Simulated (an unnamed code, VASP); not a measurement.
# One calculation of Si, two programs

```
CELL_PARAMETERS angstrom
3.84025 0.00000 0.00000
0.00000 5.43094 0.00000
0.00000 0.00000 27.60064
ATOMIC_POSITIONS crystal
Si 0.50000 0.00000 0.32608
Si 0.00000 0.25000 0.32608
Si 0.00000 0.50000 0.39565
Si 0.50000 0.75000 0.39565
Si 0.50000 0.00000 0.46522
Si 0.00000 0.25000 0.46522
Si 0.00000 0.50147 0.53482
Si 0.50000 0.74853 0.53482
Si 0.50000 0.00676 0.60342
Si 0.00000 0.24324 0.60342
Si 0.00000 0.51499 0.66672
Si 0.50000 0.73501 0.66672
```

Alike in both runs: task single point; functional PBEsol; k mesh 22 × 16 × 1; occupations gaussian, width 0.1 eV; no spin polarisation.

|  | VASP | unnamed code |
| --- | --- | --- |
| version | VASP 6.6.1 | unnamed code |
| potentials or method | VASP PAW PBE potentials, release 64 (Si) | scalar-relativistic, plane waves, PAW |
| plane-wave cutoff (eV) | 520 | 420 |
| valence electrons in the cell | 48 | 48 |

VASP gave:

* gap on the k mesh at the Fermi level (eV): none
* rms of the force components (eV/Å): 0.155

Problem. Estimate the unnamed code's values.

Solution. gap on the k mesh at the Fermi level (eV): none; rms of the force components (eV/Å): 0.157.

VASP's potentials were made for PBE, not for PBEsol. Atom by atom the forces differ by 0.004 eV/Å (rms over components). A gap of «none» marks a metal or a gap that the smearing closes. The unnamed code's warnings: xc potential rough in thin density.

How long it took:

- unnamed code: 165 s of wall time on 1 thread of an Intel Xeon 6975P-C (Granite Rapids), started by `dft run input.yaml --threads 1 --pin off --max-ram 2211MiB --backend cpu --events-out ev --progress --plain --runs-dir out`.

Each time is that of a single run on a host shared with other jobs, which can slow it. A time includes anything else that the run computed. The unnamed code was a development build.
